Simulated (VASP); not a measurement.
**Sn: elastic constants with PBE**

The system is Sn.

```xyz
1
Lattice="-1.8947 1.8947 1.8947 1.8947 -1.8947 1.8947 1.8947 1.8947 -1.8947" Properties=species:S:1:pos:R:3 pbc="T T T"
Sn    0.0000    0.0000    0.0000
```

This isn't the form of Sn at room conditions, which is tetragonal (white tin).

| Item | Value |
| --- | --- |
| Program | VASP 6.6.1 |
| Task | elastic constants |
| Functional | PBE |
| Potentials or basis | VASP PAW PBE potentials, release 64 (Sn_d) |
| Cutoff | 600 eV |
| k mesh | 7 × 7 × 7 |
| Occupations | fermi-dirac, width 0.05 eV |
| Spin | no spin polarisation |
| Dipole correction | no |
| Ions in elastic constants | relaxed |
| Further INCAR settings | ALGO = Normal; EDIFF = 1e-08; IBRION = 6; POTIM = 0.015; NSW = 1; ISIF = 3 |

* Elastic constants C11, C12, C44: 94, 35, -1 GPa
* Voigt bulk modulus: 55 GPa

Elastic tensor in Voigt notation (GPa, in the Cartesian axes of the cell as first typed):
```
94 35 35  0  0  0
35 94 35  0  0  0
35 35 94  0  0  0
 0  0  0 -1  0  0
 0  0  0  0 -1  0
 0  0  0  0  0 -1
```

Clamped-ion elastic tensor (GPa):
```
94 35 35  0  0  0
35 94 35  0  0  0
35 35 94  0  0  0
 0  0  0 -1  0  0
 0  0  0  0 -1  0
 0  0  0  0  0 -1
```

Wall time 3.3 min on 1 thread of Intel(R) Xeon(R) Platinum 8259CL CPU @ 2.50GHz (Skylake/Cascade Lake) (shared host), peak memory 0.21 GiB.

Pressure term: the cell is under a pressure of 1.1 GPa, the mean of the first three numbers on the first "in kB" line of OUTCAR. With IBRION = 6, VASP's tables follow a convention in which the nine constants of the upper-left block (C11, C12, …, C33) lack the cell's pressure, while stability, moduli and sound speeds follow from the slopes of stress against strain, which include it. So 1.1 GPa was added to those nine, and the others, such as C44, are unchanged. That makes C11 94 GPa in place of 93, and the Voigt bulk modulus 55 GPa in place of 54.

Caveat: the cell is under stress, which shifts elastic constants; the elastic tensor has a negative eigenvalue, so either the cell is unstable as it stands or the mesh is too thin.
